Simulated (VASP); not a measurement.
A run of VASP 6.6.1 is set up as follows.

File INCAR:

```
  ALGO = Normal
  EDIFF = 1E-6
  ENCUT = 500
  GGA = PS
  GGA_COMPAT = False
  ISIF = 2
  ISMEAR = 0
  LASPH = True
  LCHARG = False
  LREAL = False
  LWAVE = False
  NBANDS = 16
  NELM = 120
  PREC = Accurate
  SIGMA = 0.1
```

File KPOINTS:

```
k-points
0
Gamma
  12 12 6
```

The input POSCAR:

```
Rb
1.0
    4.9663491853      0.0000000000      0.0000000000
   -2.4831745927      4.3009845586      0.0000000000
    0.0000000000      0.0000000000      8.0972585833
Rb
2
Direct
    0.3333333333      0.6666666667      0.2500000000
    0.6666666667      0.3333333333      0.7500000000
```

Potentials or basis: VASP PAW PBE potentials, release 64 (Rb_sv).

Command:

```bash
$ cat potpaw_PBE.64/Rb_sv/POTCAR > POTCAR
$ mpirun -np 1 vasp_std > vasp.out
```

Problem. Estimate the band gap on the k mesh.

Solution. Zero (bands 9 and 10 overlap by 2.41 eV).

Problem. Estimate the pressure.

Solution. 0.0 GPa.

Caveat: the PAW data sets were made with another functional, which shifts forces and pressure a little.

Timing: the PBEsol single point behind this (2 atoms in its input) took 2.4 min of wall time on one MPI rank of Intel Xeon 8481C. The host was shared with other jobs, which can slow a run.
